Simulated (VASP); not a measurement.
# Al15GaO23 (a cell with a defect) in VASP: notebook

Runs on Al15GaO23 (a cell with a defect). Level: PBE. Tasks: single point.

All numbers are computed with VASP 6.6.1; they aren't measurements. Logs are shortened: lines on timing, memory, paths and dates and some standing lists are left out, and cuts for length are marked.

## (1) The cell of the first run

The cell holds a defect, 39 atoms: a = 5.181 Å, b = 10.361 Å, c = 10.361 Å, α = 55.29°, β = 55.29°, γ = 55.29°.

## (2) Single point, PBE

Input file INCAR:

```
SYSTEM = Al15GaO23
ALGO     = Normal         ! electronic algorithm
EDIFF    = 1E-6           ! SCF threshold, eV
ENCUT    = 520            ! plane-wave cutoff, eV
GGA      = PE             ! functional
GGA_COMPAT= .False.      
ISIF     = 2              ! what is computed and relaxed
ISMEAR   = -1             ! smearing method
LASPH    = .True.         ! aspherical terms in the spheres
LCHARG   = .False.        ! write CHGCAR
LREAL    = Auto         
LWAVE    = .False.        ! write WAVECAR
NBANDS   = 123            ! bands
NELECT   = 194.0        
NELM     = 120            ! most SCF steps
PREC     = Accurate       ! precision mode
SIGMA    = 0.01           ! smearing width, eV
```

Input file KPOINTS:

```
k-points
0
Gamma
  1 1 1
  0 0 0
```

Input file POSCAR:

```
Al15GaO23
1.0
    2.4039417600      1.3879164200      4.3742070900
   -4.8078835200      2.7758328500      8.7484141900
    0.0000000000     -5.5516656900      8.7484141900
Al Ga O
15 1 23
Direct
    0.7069022284      0.3307134585      0.3003587725
    0.1479672146      0.0722838989      0.0782949068
    0.3741279061      0.1719225713      0.1718285355
    0.6486590714      0.3236955769      0.8240518517
    0.8556788697      0.4244662250      0.9254253285
    0.1364664798      0.0539987020      0.5838169335
    0.3598234678      0.1660673885      0.6956988096
    0.6395279009      0.8275599463      0.3262371079
    0.8502626518      0.9299372327      0.4243018125
    0.1562865620      0.5759234352      0.0680020911
    0.3446935909      0.6805263281      0.1747079679
    0.6477952193      0.8195733036      0.8257430070
    0.8479167808      0.9239093543      0.9311161456
    0.1221713555      0.5772344134      0.5782004999
    0.3469776329      0.6722122131      0.6795365406
    0.8075804526      0.4479287748      0.4235659547
    0.4369751250      0.0298024589      0.3802677815
    0.9420738926      0.1316922028      0.2728057580
    0.0823024199      0.3692947670      0.2274076819
    0.7626167783      0.2134601048      0.0294880724
    0.5603770917      0.4747467119      0.1218796525
    0.4502373230      0.0191209505      0.8844366016
    0.9541417073      0.1361917552      0.7576148719
    0.0598678836      0.3688847490      0.7211774351
    0.7504205670      0.2182792770      0.5265408577
    0.2513698078      0.2850417179      0.9666431208
    0.5408470880      0.4768091596      0.6273411039
    0.4132280763      0.5135208078      0.3827492645
    0.9387177303      0.6360985536      0.2678461016
    0.0499136217      0.8728338410      0.2285014722
    0.7490063938      0.7120263489      0.0378078245
    0.2462283603      0.7832907395      0.4645729217
    0.5555192365      0.9776237031      0.1226798042
    0.4493601844      0.5218197783      0.8777581600
    0.9390199346      0.6278732049      0.7732216768
    0.0460665518      0.8655241522      0.7313086062
    0.7345478187      0.7194140960      0.5358457128
    0.2490672909      0.7857391399      0.9638914512
    0.5416407612      0.9909925698      0.6144424081
```

Potentials or basis: VASP PAW PBE potentials, release 64 (Al, Ga_d, O).

The run is started by

```sh
> cat potpaw_PBE.64/Al/POTCAR potpaw_PBE.64/Ga_d/POTCAR potpaw_PBE.64/O/POTCAR > POTCAR
> mpirun -np 1 vasp_gam > vasp.out
```

OUTCAR:

```text
SYSTEM = Al15GaO23
   EDIFF = 1E-6
   ENCUT = 520
   GGA = PE
   ISIF = 2
   ISMEAR = -1
   LASPH = .True.
   LREAL = Auto
   NELECT = 194.0
   NELM = 120
   PREC = Accurate

 ion  position               nearest neighbor table
   1  0.707  0.331  0.300-  18 1.80  19 1.84  21 1.84  28 1.93  25 2.02  16 2.57   3 2.68  11 2.83
                             5 3.13   7 3.17   9 3.31  10 3.33
   2  0.148  0.072  0.078-  20 1.83  22 1.87  30 1.89  18 1.95  33 1.97  26 2.05   3 2.68   9 2.77
                            13 2.80   5 2.82   7 3.12   3 3.17  11 3.22
   3  0.374  0.172  0.172-  20 1.82  17 1.89  19 1.90  33 1.91  26 2.04  18 2.04   2 2.68   1 2.68
                             8 2.76   4 2.78   2 3.17  10 3.29   6 3.32
   4  0.649  0.324  0.824-  26 1.84  23 1.88  27 1.89  34 1.96  24 1.97  20 2.02   5 2.67   3 2.78
                            15 2.79   7 2.84   5 3.24  13 3.26
   5  0.856  0.424  0.925-  26 1.84  21 1.87  35 1.90  34 1.97  24 2.02  20 2.02   4 2.67  14 2.78
                            10 2.80   2 2.82   1 3.13  12 3.23   4 3.24
   6  0.136  0.054  0.584-  36 1.79  17 1.83  25 1.89  23 1.94  39 1.97  13 2.77   9 2.85   7 2.94
                            15 3.11   7 3.13   3 3.32
   7  0.360  0.166  0.696-  22 1.79  24 1.83  25 1.89  39 1.94  23 1.98  12 2.76   4 2.84   6 2.94
                             2 3.12   6 3.13   1 3.17  14 3.31
   8  0.640  0.828  0.326-  32 1.85  29 1.87  33 1.90  30 1.98  17 1.99  37 2.01   9 2.68   3 2.76
                            11 2.83  15 2.84  16 3.14   9 3.23  13 3.23
   9  0.850  0.930  0.424-  32 1.84  39 1.88  18 1.90  30 1.95  17 1.98  37 2.07   8 2.68   2 2.77
                            14 2.82   6 2.85   8 3.23  12 3.27   1 3.31
  10  0.156  0.576  0.068-  34 1.84  31 1.84  19 1.91  21 1.99  29 1.99  38 2.01  11 2.67  13 2.79
                             5 2.80  16 2.86  15 3.19   3 3.29  11 3.31   1 3.33
  11  0.345  0.681  0.175-  31 1.84  30 1.86  28 1.92  29 1.96  21 2.00  38 2.03  10 2.67  12 2.79
                             8 2.83   1 2.83   2 3.22  14 3.28  10 3.31
  12  0.648  0.820  0.826-  38 1.82  35 1.84  36 1.93  22 2.00  39 2.02  31 2.05  13 2.71   7 2.76
                            11 2.79  15 2.80   5 3.23  13 3.26   9 3.27
  13  0.848  0.924  0.931-  38 1.83  33 1.85  22 1.93  36 2.00  23 2.03  31 2.04  12 2.71   6 2.77
                            10 2.79   2 2.80   8 3.23  12 3.26   4 3.26
  14  0.122  0.577  0.578-  37 1.81  24 1.89  35 1.93  28 1.93  27 2.03  32 2.05  15 2.70  16 2.74
                             5 2.78   9 2.82  15 3.17  11 3.28   7 3.31
  15  0.347  0.672  0.680-  37 1.84  36 1.86  34 1.89  27 1.93  35 1.97  32 2.07  14 2.70   4 2.79
                            12 2.80   8 2.84   6 3.11  14 3.17  10 3.19
  16  0.808  0.448  0.424-  27 1.84  29 1.88  28 1.97  19 2.02  25 2.11   1 2.57  14 2.74  10 2.86
                             8 3.14
  17  0.437  0.030  0.380-   6 1.83   3 1.89   9 1.98   8 1.99
  18  0.942  0.132  0.273-   1 1.80   9 1.90   2 1.95   3 2.04
  19  0.082  0.369  0.227-   1 1.84   3 1.90  10 1.91  16 2.02
  20  0.763  0.213  0.029-   3 1.82   2 1.83   4 2.02   5 2.02
  21  0.560  0.475  0.122-   1 1.84   5 1.87  10 1.99  11 2.00
[... 16 lines left out ...]
  38  0.249  0.786  0.964-  12 1.82  13 1.83  10 2.01  11 2.03
  39  0.542  0.991  0.614-   9 1.88   7 1.94   6 1.97  12 2.02

  LATTYP: Found a base centered monoclinic cell.
 ALAT       =    14.1357249055
 B/A-ratio  =     0.6802457681
[... 206 lines left out ...]
  volume/ion in A,a.u.               =       8.98        60.61
  Fermi-wavevector in a.u.,A,eV,Ry     =   1.344444  2.540631 24.592943  1.807530
  Thomas-Fermi vector in A             =   2.472437
   LORBIT       =      0    0 simple, 1 ext, 2 COOP (PROOUT), +10 PAW based schemes
   GGA     = PE    functional components
   LHFCALC =     F    Hartree Fock is set to
   AEXX    =    0.0000 exact exchange contribution
   IVDW    =     0    specifies the selected vdW correction
   LEPSILON=     F    determine dielectric tensor
   LRPA    =     F    only Hartree local field effects (RPA)
 non-spin polarized calculation
  energy-cutoff  :      520.00
  volume of cell :      350.27
 maximum number of plane-waves:      4692
 NGX is ok and might be reduce to    40
   NGX = 19   NGY = 39   NGZ = 39

 number of electron     194.0000001 magnetization

 Free energy of the ion-electron system (eV)
  ---------------------------------------------------
  ext. energy  EPLUGINS =         0.00000000
  ---------------------------------------------------
  free energy    TOTEN  =      -299.22868949 eV

  energy without entropy =     -299.22868949  energy(sigma->0) =     -299.22868949

 E-fermi :   6.0200     XC(G=0): -11.3917

 val. band max:        5.7733024282   @ k =   0.0000   0.0000   0.0000
 cond. band min:       8.6574418980   @ k =   0.0000   0.0000   0.0000
 fundamental gap:      2.8841394698
 Fermi energy:         6.0199989770

 k-point     1 :       0.0000    0.0000    0.0000
  band No.  band energies     occupation
      1     -13.3588      2.00000
      2     -12.5603      2.00000
      3     -12.3700      2.00000
      4     -12.2255      2.00000
      5     -12.1081      2.00000
      6     -12.0778      2.00000
[... 101 lines left out ...]
    108      15.0386      0.00000
    109      15.1465      0.00000
 [bands above 109 left out]

------------------------ aborting loop because EDIFF is reached ----------------------------------------

  FORCE on cell =-STRESS in cart. coord.  units (eV):
  Direction    XX          YY          ZZ          XY          YZ          ZX
  --------------------------------------------------------------------------------------
  -------------------------------------------------------------------------------------
  Total      -16.0996727     -9.7160503    -20.0920342     -3.3086327      0.6688059      0.7249847
  in kB      -73.6427149    -44.4429110    -91.9044739    -15.1342641      3.0592350      3.3162067
  external PRESSURE =     -69.9966999 kB  Pullay stress =       0.0000000 kB

 VOLUME and BASIS-vectors are now :
 -----------------------------------------------------------------------------
  energy-cutoff  :      520.00
  volume of cell :      350.27
      direct lattice vectors                 reciprocal lattice vectors
     2.403941760  1.387916420  4.374207090     0.207991728  0.120084080  0.076204287
    -4.807883520  2.775832850  8.748414190    -0.103995864  0.060042040  0.038102144
     0.000000000 -5.551665690  8.748414190    -0.000000000 -0.120084080  0.038102144

 POSITION                                       TOTAL-FORCE (eV/Angst)
 -----------------------------------------------------------------------------------
      0.10932      0.23164      8.61302        -0.008893     -0.011425     -0.015748
      0.00817     -0.02865      1.96456         0.009329     -0.000055     -0.015270
      0.07280      0.04255      4.64379        -0.001293     -0.004256      0.008675
      0.00305     -2.77605     12.87834         0.000905      0.008537     -0.007206
      0.01622     -2.77179     15.55233        -0.002260      0.006800      0.005003
      0.06844     -2.90186      6.17681         0.003471     -0.010204     -0.009288
[... 31 lines left out ...]
     -3.17900     -2.82444     16.39597        -0.005899      0.003473      0.005785
     -3.46250      0.09140     16.41426         0.001269      0.004213     -0.003247
 -----------------------------------------------------------------------------------
    total drift:                               -0.008110      0.007188     -0.003746

  FREE ENERGIE OF THE ION-ELECTRON SYSTEM (eV)
  ---------------------------------------------------
  free  energy   TOTEN  =      -299.2286894901 eV

  energy  without entropy=     -299.2286894901  energy(sigma->0) =     -299.22868949
```

OSZICAR:

```text
N       E                     dE             d eps       ncg     rms          rms(c)
DAV:   1     0.261710515770E+04    0.26171E+04   -0.10128E+05   286   0.182E+03
DAV:   2     0.503441460644E+02   -0.25668E+04   -0.23629E+04   342   0.516E+02
DAV:   3    -0.311571356604E+03   -0.36192E+03   -0.35491E+03   273   0.191E+02
DAV:   4    -0.330797010739E+03   -0.19226E+02   -0.19085E+02   300   0.485E+01
DAV:   5    -0.331306945267E+03   -0.50993E+00   -0.50837E+00   324   0.789E+00    0.343E+01
DAV:   6    -0.299269276685E+03    0.32038E+02   -0.12983E+02   372   0.449E+01    0.115E+01
DAV:   7    -0.299286867137E+03   -0.17590E-01   -0.56762E+00   292   0.736E+00    0.672E+00
DAV:   8    -0.299211840391E+03    0.75027E-01   -0.66156E-01   364   0.381E+00    0.176E+00
DAV:   9    -0.299223541774E+03   -0.11701E-01   -0.16652E-01   340   0.164E+00    0.598E-01
DAV:  10    -0.299228300361E+03   -0.47586E-02   -0.22634E-02   292   0.582E-01    0.287E-01
DAV:  11    -0.299228396141E+03   -0.95780E-04   -0.28096E-03   316   0.268E-01    0.134E-01
DAV:  12    -0.299228643623E+03   -0.24748E-03   -0.10377E-03   284   0.124E-01    0.382E-02
DAV:  13    -0.299228675418E+03   -0.31795E-04   -0.16304E-04   348   0.653E-02    0.176E-02
DAV:  14    -0.299228688721E+03   -0.13303E-04   -0.37831E-05   284   0.217E-02    0.684E-03
DAV:  15    -0.299228689490E+03   -0.76900E-06   -0.50463E-06   268   0.923E-03
   1 F= -.29922869E+03 E0= -.29922869E+03  d E =-.114914E-10
```

stdout:

```text
POSCAR found type information on POSCAR AlGaO
 POSCAR found :  3 types and      39 ions
 scaLAPACK will be used
 LDA part: xc-table for (Slater+PW92), standard interpolation
 POSCAR, INCAR and KPOINTS ok, starting setup
 FFT: planning ... GRIDC
 FFT: planning ... GRID_SOFT
 FFT: planning ... GRID
 WAVECAR not read
 entering main loop
 the old and the new charge density differ
 old charge density:   196.00000 new  194.00000
    0.343E+01
```

Wall time 2.9 min (1 thread of Intel Xeon (Emerald Rapids), shared host); peak memory 0.53 GiB.

What came out:

```yaml
Free_energy: -299.2287 eV
Largest_force: 0.058 eV/Å
```

Forces in eV/Å, atoms in the order of the input:
```
Al  -0.009 -0.011 -0.016
Al   0.009  0.000 -0.015
Al  -0.001 -0.004  0.009
Al   0.001  0.009 -0.007
Al  -0.002  0.007  0.005
Al   0.003 -0.010 -0.009
Al   0.000 -0.004  0.004
Al   0.002  0.003 -0.007
Al   0.003  0.003  0.004
Al  -0.002  0.004 -0.005
Al  -0.001  0.006  0.007
Al   0.002 -0.005 -0.007
Al   0.002  0.000  0.006
Al   0.007  0.003 -0.008
Al   0.001 -0.001  0.012
Ga   0.038  0.000  0.044
O   -0.011  0.000  0.012
O   -0.002 -0.014 -0.001
O    0.019  0.041 -0.017
O    0.003 -0.001 -0.003
O    0.005  0.003  0.006
O   -0.004  0.007 -0.003
O    0.006 -0.004  0.001
O    0.000  0.015 -0.011
O    0.015 -0.022 -0.018
O    0.005  0.002 -0.004
O   -0.013 -0.037  0.027
O   -0.043 -0.001 -0.039
O   -0.005  0.020  0.024
O    0.000  0.002  0.001
O    0.001 -0.011  0.000
O   -0.004 -0.002  0.001
O    0.004 -0.001  0.007
O   -0.011 -0.004  0.000
O   -0.004 -0.004  0.001
O   -0.008  0.004 -0.002
O   -0.003  0.002 -0.002
O   -0.006  0.003  0.006
O    0.001  0.004 -0.003
```

Caveat: the k points lie up to 1.22 Å⁻¹ apart, too coarse for converged energies, forces and pressures; the cell carries a net charge on a neutralising background, which shifts energy and pressure; the cell is charged against a uniform background, so pressure and absolute levels hang on convention.

## (3) Single point, PBE

Input file INCAR:

```
PREC = Accurate
ENCUT = 520
EDIFF = 1E-6
ISMEAR = -1
SIGMA = 0.01
LREAL = Auto
LASPH = T
NELM = 120
ALGO = Normal
ISIF = 2
LWAVE = F
LCHARG = T
GGA = PE
LELF = T
LVHAR = T
NELECT = 194.0
NBANDS = 123
GGA_COMPAT = F
```

Input file KPOINTS:

```
Automatic mesh
0
Gamma
  1 1 1
```

Input file POSCAR:

```
Al15GaO23
1.0
    2.4039417600      1.3879164200      4.3742070900
   -4.8078835200      2.7758328500      8.7484141900
    0.0000000000     -5.5516656900      8.7484141900
Al Ga O
15 1 23
Direct
    0.6885072213      0.3334777672      0.3003527431
    0.1471575599      0.0756616091      0.0772012217
    0.3658986475      0.1726179587      0.1760688405
    0.6400153075      0.3239334976      0.8255504301
    0.8524626602      0.4235542685      0.9245912961
    0.1789512729      0.0319370129      0.5928920081
    0.3337244826      0.1645017432      0.7023582199
    0.6471642091      0.8293820038      0.3266211881
    0.8683210640      0.9317849004      0.4231234965
    0.1582777460      0.5772345507      0.0673830038
    0.3414507090      0.6882437157      0.1725641661
    0.6552468360      0.8134442558      0.8252132577
    0.8416648055      0.9195524716      0.9350493440
    0.1216272732      0.5708413837      0.5786340414
    0.3496116849      0.6688036671      0.6768995464
    0.8004607842      0.4598587085      0.4148739683
    0.4368676786      0.0352682122      0.3828205092
    0.9549280708      0.1325775603      0.2671917906
    0.0700652864      0.3695563465      0.2354137444
    0.7557908975      0.2131431213      0.0315606674
    0.5570074600      0.4765455495      0.1196101544
    0.4469567740      0.0201215470      0.8847778254
    0.9538075013      0.1366981294      0.7469981952
    0.0408614110      0.3681371325      0.7294384415
    0.6418022262      0.2302237915      0.5148576610
    0.2482100927      0.2849795760      0.9665570356
    0.5435927992      0.4690836250      0.6259211742
    0.4111405801      0.5358809129      0.3734260526
    0.9446866329      0.6422921092      0.2621372948
    0.0476019515      0.8779782833      0.2298282284
    0.7507378935      0.7124322290      0.0363693071
    0.2533668377      0.7868716257      0.4665553090
    0.5603121440      0.9778094128      0.1226267849
    0.4409669211      0.5221028725      0.8787624845
    0.9464327015      0.6224834861      0.7719720234
    0.0478466258      0.8593056559      0.7356703760
    0.7401777101      0.7127065564      0.5339125651
    0.2483392334      0.7879379852      0.9640044163
    0.5589831668      0.9631689201      0.6266872032
```

Potentials or basis: VASP PAW PBE potentials, release 64 (Al, Ga_d, O).

The run is started by

```sh
> cat potpaw_PBE.64/Al/POTCAR potpaw_PBE.64/Ga_d/POTCAR potpaw_PBE.64/O/POTCAR > POTCAR
> mpirun -np 1 vasp_gam > vasp.out
```

OUTCAR:

```text
PREC = Accurate
   ENCUT = 520
   EDIFF = 1E-6
   ISMEAR = -1
   LREAL = Auto
   LASPH = T
   NELM = 120
   ISIF = 2
   GGA = PE
   NELECT = 194.0

 ion  position               nearest neighbor table
   1  0.689  0.333  0.300-  25 1.77  21 1.82  18 1.83  19 1.88  28 2.04  16 2.62   3 2.72  11 2.85
                             5 3.12   7 3.23   9 3.27
   2  0.147  0.076  0.077-  20 1.84  22 1.87  30 1.88  18 1.91  33 1.99  26 2.02   3 2.67   9 2.76
[... 415 lines left out ...]
  Total       -7.6974493     -2.9239322    -16.9837900     -4.4879920      5.1956263     -1.0140767
  in kB      -35.2094773    -13.3745766    -77.6868218    -20.5288591     23.7657021     -4.6385638
  external PRESSURE =     -42.0902919 kB  Pullay stress =       0.0000000 kB

 VOLUME and BASIS-vectors are now :
 -----------------------------------------------------------------------------
  energy-cutoff  :      520.00
  volume of cell :      350.27
      direct lattice vectors                 reciprocal lattice vectors
     2.403941760  1.387916420  4.374207090     0.207991728  0.120084080  0.076204287
    -4.807883520  2.775832850  8.748414190    -0.103995864  0.060042040  0.038102144
     0.000000000 -5.551665690  8.748414190    -0.000000000 -0.120084080  0.038102144

 POSITION                                       TOTAL-FORCE (eV/Angst)
 -----------------------------------------------------------------------------------
      0.05181      0.21381      8.55668         0.045043     -0.085401      0.095807
     -0.01001     -0.01433      1.98100        -0.002762     -0.012054     -0.045928
      0.04967      0.00952      4.65097        -0.011360      0.033620     -0.021386
     -0.01887     -2.79571     12.85572         0.017780      0.038865     -0.023481
      0.01287     -2.77416     15.52298        -0.002052     -0.015822      0.000847
      0.27664     -2.95452      6.24903        -0.320628      0.012262     -0.264175
[... 31 lines left out ...]
     -3.19132     -2.81997     16.41301        -0.002423     -0.015185     -0.029303
     -3.28704     -0.02974     16.35383        -0.284853      0.069547     -0.037389
 -----------------------------------------------------------------------------------
    total drift:                                0.007369     -0.013474      0.003763

  FREE ENERGIE OF THE ION-ELECTRON SYSTEM (eV)
  ---------------------------------------------------
  free  energy   TOTEN  =      -298.1963671076 eV

  energy  without entropy=     -298.1963671076  energy(sigma->0) =     -298.19636711
```

It took 3.4 min on 1 thread of Intel Xeon 8481C, shared host; peak memory 0.53 GiB.

Results:

* Free energy: -298.1964 eV
* Largest force: 1.616 eV/Å

Forces on the atoms (eV/Å):
```
Al   0.045 -0.085  0.096
Al  -0.003 -0.012 -0.046
Al  -0.011  0.034 -0.021
Al   0.018  0.039 -0.023
Al  -0.002 -0.016  0.001
Al  -0.321  0.012 -0.264
Al   0.110  0.129  0.033
Al   0.006 -0.009 -0.068
Al  -0.044 -0.049 -0.092
Al   0.003 -0.047 -0.039
Al   0.015 -0.018 -0.068
Al  -0.078  0.025 -0.042
Al   0.014 -0.022 -0.026
Al  -0.051  0.004  0.022
Al  -0.013 -0.025  0.023
Ga   0.062 -0.164 -0.163
O   -0.019  0.038 -0.052
O   -0.072 -0.050 -0.066
O    0.037  0.149 -0.038
O    0.002  0.030 -0.026
O    0.031 -0.060  0.022
O    0.003 -0.005 -0.021
O   -0.048  0.085  0.063
O    0.036  0.086 -0.059
O    0.912  0.150  1.325
O    0.004  0.011 -0.018
O   -0.100 -0.019  0.088
O   -0.014 -0.123 -0.242
O   -0.017 -0.061 -0.055
O    0.012 -0.002 -0.054
O   -0.011 -0.035 -0.017
O   -0.041 -0.016 -0.057
O   -0.027 -0.006 -0.027
O    0.011  0.007  0.006
O   -0.064 -0.019 -0.015
O   -0.026 -0.020 -0.055
O   -0.072  0.011  0.044
O   -0.002 -0.015 -0.029
O   -0.285  0.070 -0.037
```

Levels at points of the mesh, in eV from the Fermi level:
```tsv
k point	band 95	band 96	band 97	band 98	band 99	band 100
(0.00, 0.00, 0.00)	-0.87	-0.85	-0.33	2.24	5.34	5.78
```

Caveat: the k points lie up to 1.22 Å⁻¹ apart, too coarse for converged energies, forces and pressures; the cell carries a net charge on a neutralising background, which shifts energy and pressure; the cell is charged against a uniform background, so pressure and absolute levels hang on convention.
